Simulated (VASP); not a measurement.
# Al3GaN4 (P4/mmm) in VASP: single point with PBE

Aim: the single point of Al3GaN4 with PBE.

The COD entry that gives the cell may itself be a prediction, so a difference from it is no test against experiment.

All numbers are computed with VASP 6.6.1; they aren't measurements. Logs are shortened: lines on timing, memory, paths and dates and some standing lists are left out, and cuts for length are marked.

**1. The cell of the first run**

Symmetry: P4/mmm, No. 123, tetragonal system. The conventional cell has a = 3.352 Å, b = 3.352 Å, c = 9.482 Å, α = 90.00°, β = 90.00°, γ = 90.00°. Within 3.1 Å of Al (site symmetry 4mm) lie 6 N at 2.37 Å. Within 3.1 Å of Al (site symmetry 4/mmm) lie 6 N at 2.37 Å. Within 3.1 Å of Ga (site symmetry 4/mmm) lie 6 N at 2.37 Å. Within 3.1 Å of N (site symmetry 4mm) lie 5 Al at 2.37 Å and 1 Ga at 2.37 Å. N (site symmetry 4/mmm) has 6 Al at 2.37 Å within 3.1 Å. N (site symmetry 4/mmm) has 4 Ga at 2.37 Å and 2 Al at 2.37 Å within 3.1 Å.

**2. Single point, PBE**

Contents of INCAR:

```
PREC = Accurate
ENCUT = 520
EDIFF = 1E-6
ISMEAR = 0
SIGMA = 0.1
LREAL = F
LASPH = T
NELM = 60
ALGO = Normal
ISIF = 2
LWAVE = F
LCHARG = F
GGA = PE
NBANDS = 31
```

Contents of KPOINTS:

```
Automatic mesh
0
Gamma
  6 6 2
```

Contents of POSCAR:

```
Al3GaN4
1.0
    3.3522266300      0.0000000000      0.0000000000
    0.0000000000      3.3522266300      0.0000000000
    0.0000000000      0.0000000000      9.4815287300
Al Ga N
3 1 4
Direct
    0.5000000000      0.5000000000      0.2500000000
    0.0000000000      0.0000000000      0.5000000000
    0.5000000000      0.5000000000      0.7500000000
    0.0000000000      0.0000000000      0.0000000000
    0.0000000000      0.0000000000      0.2500000000
    0.5000000000      0.5000000000      0.5000000000
    0.0000000000      0.0000000000      0.7500000000
    0.5000000000      0.5000000000      0.0000000000
```

Potentials or basis: VASP PAW PBE potentials, release 64 (Al, Ga_d, N).

The run is started by

```
> cat potpaw_PBE.64/Al/POTCAR potpaw_PBE.64/Ga_d/POTCAR potpaw_PBE.64/N/POTCAR > POTCAR
> mpirun -np 1 vasp_std > vasp.out
```

OUTCAR:

```text
PREC = Accurate
   ENCUT = 520
   EDIFF = 1E-6
   ISMEAR = 0
   LREAL = F
   LASPH = T
   NELM = 60
   ISIF = 2
   GGA = PE

 ion  position               nearest neighbor table
   1  0.500  0.500  0.250-   5 2.37   5 2.37   5 2.37   5 2.37   8 2.37   6 2.37   2 3.35   2 3.35
                             2 3.35   2 3.35
   2  0.000  0.000  0.500-   6 2.37   6 2.37   6 2.37   6 2.37   7 2.37   5 2.37   3 3.35   3 3.35
                             1 3.35   3 3.35   1 3.35   1 3.35   3 3.35   1 3.35
   3  0.500  0.500  0.750-   7 2.37   7 2.37   7 2.37   7 2.37   8 2.37   6 2.37   2 3.35   2 3.35
                             2 3.35   2 3.35
   4  0.000  0.000  0.000-
   5  0.000  0.000  0.250-   1 2.37   1 2.37   1 2.37   1 2.37   2 2.37
   6  0.500  0.500  0.500-   2 2.37   2 2.37   2 2.37   2 2.37   3 2.37   1 2.37
   7  0.000  0.000  0.750-   3 2.37   3 2.37   3 2.37   3 2.37   2 2.37
   8  0.500  0.500  0.000-   1 2.37   3 2.37

  LATTYP: Found a simple tetragonal cell.
 ALAT       =     3.3522266300
 C/A-ratio  =     2.8284271252

  Lattice vectors:

 A1 = (   3.3522266300,   0.0000000000,   0.0000000000)
 A2 = (   0.0000000000,   3.3522266300,   0.0000000000)
 A3 = (   0.0000000000,   0.0000000000,   9.4815287300)

Analysis of symmetry for initial positions (statically):
=====================================================================
 Subroutine PRICEL returns:
 Original cell was already a primitive cell.

 Routine SETGRP: Setting up the symmetry group for a
 simple tetragonal supercell.

 Subroutine GETGRP returns: Found 16 space group operations
 (whereof 16 operations were pure point group operations)
 out of a pool of 16 trial point group operations.

The static configuration has the point symmetry D_4h.

Analysis of symmetry for dynamics (positions and initial velocities):
=====================================================================
 Subroutine PRICEL returns:
 Original cell was already a primitive cell.

 Routine SETGRP: Setting up the symmetry group for a
 simple tetragonal supercell.

 Subroutine GETGRP returns: Found 16 space group operations
 (whereof 16 operations were pure point group operations)
 out of a pool of 16 trial point group operations.

The dynamic configuration has the point symmetry D_4h.

 Subroutine INISYM returns: Found 16 space group operations
 (whereof 16 operations are pure point group operations),
 and found     1 'primitive' translations

----------------------------------------------------------------------------------------

                                     Primitive cell

  volume of cell :     106.5480

  direct lattice vectors                    reciprocal lattice vectors
     3.352226630  0.000000000  0.000000000     0.298309187  0.000000000  0.000000000
     0.000000000  3.352226630  0.000000000     0.000000000  0.298309187  0.000000000
     0.000000000  0.000000000  9.481528730     0.000000000  0.000000000  0.105468224

  length of vectors
     3.352226630  3.352226630  9.481528730     0.298309187  0.298309187  0.105468224

  position of ions in fractional coordinates (direct lattice)
     0.500000000  0.500000000  0.250000000
     0.000000000  0.000000000  0.500000000
     0.500000000  0.500000000  0.750000000
     0.000000000  0.000000000  0.000000000
     0.000000000  0.000000000  0.250000000
     0.500000000  0.500000000  0.500000000
     0.000000000  0.000000000  0.750000000
     0.500000000  0.500000000  0.000000000

  ion indices of the primitive-cell ions
   primitive index   ion index
                 1           1
                 2           2
                 3           3
                 4           4
                 5           5
                 6           6
                 7           7
                 8           8

----------------------------------------------------------------------------------------

 KPOINTS: Automatic mesh

Automatic generation of k-mesh.
 Grid dimensions read from file:
 generate k-points for:    6    6    2

 Generating k-lattice:

  Cartesian coordinates                     Fractional coordinates (reciprocal lattice)
     0.049718198  0.000000000  0.000000000     0.166666667  0.000000000  0.000000000
     0.000000000  0.049718198  0.000000000     0.000000000  0.166666667  0.000000000
     0.000000000  0.000000000  0.052734112     0.000000000  0.000000000  0.500000000

  Length of vectors
     0.049718198  0.049718198  0.052734112

  Shift w.r.t. Gamma in fractional coordinates (k-lattice)
     0.000000000  0.000000000  0.000000000

 Subroutine IBZKPT returns following result:
 ===========================================

 Found     20 irreducible k-points:

 Following reciprocal coordinates:
            Coordinates               Weight
  0.000000  0.000000  0.000000      1.000000
  0.166667  0.000000  0.000000      4.000000
  0.333333  0.000000  0.000000      4.000000
  0.500000  0.000000  0.000000      2.000000
  0.166667  0.166667  0.000000      4.000000
  0.333333  0.166667  0.000000      8.000000
[... 12 lines left out ...]
  0.500000  0.333333  0.500000      4.000000
  0.500000  0.500000  0.500000      1.000000
   k-points           NKPTS =     20   k-points in BZ     NKDIM =     20   number of bands    NBANDS=     31
   number of dos      NEDOS =    301   number of ions     NIONS =      8
   total plane-waves  NPLWV =  56448
   dimension x,y,z NGX =    28 NGY =   28 NGZ =   72
   dimension x,y,z NGXF=    56 NGYF=   56 NGZF=  144
   ions per type =               3   1   4
   NGX,Y,Z   is equivalent  to a cutoff of  13.89, 13.89, 12.62 a.u.
   NGXF,Y,Z  is equivalent  to a cutoff of  27.77, 27.77, 25.25 a.u.
 SYSTEM =  unknown system
   PREC   = accura    normal or accurate (medium, high low for compatibility)
   ISTART =      0    job   : 0-new  1-cont  2-samecut
   ICHARG =      2    charge: 1-file 2-atom 10-const
   ISPIN  =      1    spin polarized calculation?
   LNONCOLLINEAR =      F non collinear calculations
   LSORBIT =      F    spin-orbit coupling
   LASPH  =      T    aspherical Exc in radial PAW
   ENCUT  =  520.0 eV  38.22 Ry    6.18 a.u.   6.23  6.23 17.63*2*pi/ulx,y,z
   NELM   =     60;   NELMIN=  2; NELMDL= -5     # of ELM steps
   EDIFF  = 0.1E-05   stopping-criterion for ELM
   LREAL  =      F    real-space projection
   EDIFFG = 0.1E-04   stopping-criterion for IOM
   NSW    =      0    number of steps for IOM
   IBRION =     -1    ionic relax: 0-MD 1-quasi-New 2-CG
   NFREE  =      0    steps in history (QN), initial steepest desc. (CG)
   ISIF   =      2    stress and relaxation
   ISYM   =      2    0-nonsym 1-usesym 2-fastsym
   POTIM  = 0.5000    time-step for ionic-motion
   TEBEG  =    0.0;   TEEND  =   0.0 temperature during run
   PSTRESS=    0.0 pullay stress
   NELECT =      42.0000    total number of electrons
   NUPDOWN=      -1.0000    fix difference up-down
   EMIN   =  10.00;   EMAX   =-10.00  energy-range for DOS
   EFERMI =   0.00;   METHOD = LEGACY
   ISMEAR =     0;   SIGMA  =   0.10  broadening in eV -4-tet -1-fermi 0-gaus
   EFERMI_NEDOS =   21; number of points for ismear=-14 and -15
   IALGO  =     38    algorithm
   IMIX   =      4    mixing-type and parameters
     AMIX     =   0.40;   BMIX     =  1.00
     AMIX_MAG =   1.60;   BMIX_MAG =  1.00
  volume/ion in A,a.u.               =      13.32        89.88
  Fermi-wavevector in a.u.,A,eV,Ry     =   1.200355  2.268341 19.603970  1.440851
  Thomas-Fermi vector in A             =   2.336193
   LORBIT       =      0    0 simple, 1 ext, 2 COOP (PROOUT), +10 PAW based schemes
   GGA     = PE    functional components
   LHFCALC =     F    Hartree Fock is set to
   AEXX    =    0.0000 exact exchange contribution
   IVDW    =     0    specifies the selected vdW correction
   LEPSILON=     F    determine dielectric tensor
   LRPA    =     F    only Hartree local field effects (RPA)
 non-spin polarized calculation
 Gauss-broadening in eV      SIGMA  =   0.10
  energy-cutoff  :      520.00
  volume of cell :      106.55
 maximum number of plane-waves:      2896
 NGX is ok and might be reduce to    28
   NGX = 13   NGY = 13   NGZ = 35

 number of electron      41.9999998 magnetization

 Free energy of the ion-electron system (eV)
  ---------------------------------------------------
  ext. energy  EPLUGINS =         0.00000000
  ---------------------------------------------------
  free energy    TOTEN  =       -47.85273079 eV

  energy without entropy =      -47.84578435  energy(sigma->0) =      -47.84925757

 E-fermi :   4.7254     XC(G=0): -10.4842

 val. band max:        4.6498282553   @ k =   0.1667   0.1667   0.5000
 cond. band min:       5.2527101136   @ k =   0.0000   0.0000   0.0000
 fundamental gap:      0.6028818583
 Fermi energy:         4.7254019875

 k-point     1 :       0.0000    0.0000    0.0000
  band No.  band energies     occupation
      1      -9.6298      2.00000
      2      -9.4617      2.00000
      3      -9.3833      2.00000
      4      -9.3029      2.00000
      5      -9.3029      2.00000
      6      -9.2926      2.00000
[... 23 lines left out ...]
     30      12.8386      0.00000
     31      13.6849      0.00000

 k-point     2 :       0.1667    0.0000    0.0000
  band No.  band energies     occupation
      1      -9.5721      2.00000
      2      -9.3696      2.00000
      3      -9.3155      2.00000
      4      -9.3093      2.00000
      5      -9.3019      2.00000
      6      -9.2414      2.00000
[... 23 lines left out ...]
     30      12.8003      0.00000
     31      13.4900      0.00000

 k-point     3 :       0.3333    0.0000    0.0000
  band No.  band energies     occupation
      1      -9.4846      2.00000
      2      -9.3422      2.00000
      3      -9.3385      2.00000
      4      -9.3380      2.00000
      5      -9.2999      2.00000
      6      -8.6247      2.00000
[... 567 lines left out ...]
     30      12.8628      0.00000
     31      12.8771      0.00000

 k-point    20 :       0.5000    0.5000    0.5000
  band No.  band energies     occupation
      1      -9.7549      2.00000
      2      -9.3945      2.00000
      3      -9.3346      2.00000
      4      -9.3346      2.00000
      5      -9.2486      2.00000
      6      -7.3303      2.00000
[... 23 lines left out ...]
     30      13.4356      0.00000
     31      13.4895      0.00000

------------------------ aborting loop because EDIFF is reached ----------------------------------------

  FORCE on cell =-STRESS in cart. coord.  units (eV):
  Direction    XX          YY          ZZ          XY          YZ          ZX
  --------------------------------------------------------------------------------------
  -------------------------------------------------------------------------------------
  Total      -26.8661088    -26.8661088    -26.7819813      0.0000000      0.0000000      0.0000000
  in kB     -403.9896539   -403.9896539   -402.7246162      0.0000000      0.0000000      0.0000000
  external PRESSURE =    -403.5679747 kB  Pullay stress =       0.0000000 kB

 VOLUME and BASIS-vectors are now :
 -----------------------------------------------------------------------------
  energy-cutoff  :      520.00
  volume of cell :      106.55
      direct lattice vectors                 reciprocal lattice vectors
     3.352226630  0.000000000  0.000000000     0.298309187  0.000000000  0.000000000
     0.000000000  3.352226630  0.000000000     0.000000000  0.298309187  0.000000000
     0.000000000  0.000000000  9.481528730     0.000000000  0.000000000  0.105468224

 POSITION                                       TOTAL-FORCE (eV/Angst)
 -----------------------------------------------------------------------------------
      1.67611      1.67611      2.37038         0.000000     -0.000000     -0.011816
      0.00000      0.00000      4.74076         0.000000      0.000000      0.000000
      1.67611      1.67611      7.11115        -0.000000      0.000000      0.011816
      0.00000      0.00000      0.00000         0.000000      0.000000      0.000000
      0.00000      0.00000      2.37038         0.000000     -0.000000      0.426721
      1.67611      1.67611      4.74076         0.000000      0.000000      0.000000
      0.00000      0.00000      7.11115         0.000000     -0.000000     -0.426721
      1.67611      1.67611      0.00000         0.000000      0.000000      0.000000
 -----------------------------------------------------------------------------------
    total drift:                               -0.000000      0.000000     -0.000000

  FREE ENERGIE OF THE ION-ELECTRON SYSTEM (eV)
  ---------------------------------------------------
  free  energy   TOTEN  =       -47.8527307851 eV

  energy  without entropy=      -47.8457843453  energy(sigma->0) =      -47.84925757
```

Wall time 72 s (1 thread of Intel Xeon 6975P-C, shared host); peak memory 0.25 GiB.

What came out:

* Free energy: -47.8527 eV
* Pressure: -40.4 GPa
* Largest force: 0.427 eV/Å
* Band gap on the k mesh: zero (band 21 reaches 4.65 eV, above the bottom of band 22 at 4.56 eV)

Forces in eV/Å, atoms in the order of the input:
```
Al   0.000  0.000 -0.012
Al   0.000  0.000  0.000
Al   0.000  0.000  0.012
Ga   0.000  0.000  0.000
N    0.000  0.000  0.427
N    0.000  0.000  0.000
N    0.000  0.000 -0.427
N    0.000  0.000  0.000
```
